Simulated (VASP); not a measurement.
Write the native input for VASP 6.6.1 that does the following.

- Task: single point
- Functional: PBEsol
- Potentials or basis: VASP PAW PBE potentials, release 64 (Al)
- Cutoff: 500 eV
- k mesh: 8 × 4 × 4
- Occupations: fermi-dirac, width 0.1 eV
- Spin: no spin polarisation
- Dipole correction: no
- Further INCAR settings: ALGO = Normal; EDIFF = 1e-06; NBANDS = 14

The structure of Al lies in POSCAR:

```
Al
1.0
    2.8124550000      0.0000002887      0.0000000000
   -2.8124555000      4.8713157113      0.0000000000
    0.0000000000      0.0000000000      4.8668500000
Al
4
Direct
    0.6666666667      0.1666666667      0.7500000000
    0.3333333333      0.3333333333      0.2500000000
    0.6666666667      0.6666666667      0.7500000000
    0.3333333333      0.8333333333      0.2500000000
```

This isn't the form of Al at room conditions, which is fcc.

The input as run:

INCAR

```
  PREC = Accurate
  ENCUT = 500
  EDIFF = 1E-6
  ISMEAR = -1
  SIGMA = 0.1
  LREAL = F
  LASPH = T
  NELM = 120
  ALGO = Normal
  ISIF = 2
  LWAVE = F
  LCHARG = F
  GGA = PS
  NBANDS = 14
  GGA_COMPAT = F
```

KPOINTS

```
Automatic mesh
0
Gamma
  8 4 4
```

Potentials or basis: VASP PAW PBE potentials, release 64 (Al).

Launch:

```console
$ cat potpaw_PBE.64/Al/POTCAR > POTCAR
$ mpirun -np 1 vasp_std > vasp.out
```

Results of the run:

```yaml
Pressure: -1.6 GPa
Band_gap_on_the_k_mesh: zero (bands 6 and 7 overlap by 6.36 eV)
```

Caveat: the PAW data sets were made with another functional, which shifts forces and pressure a little.

It took 32 s on 1 thread of Intel Xeon 8259CL, with other jobs on the host, peak memory 0.18 GiB.
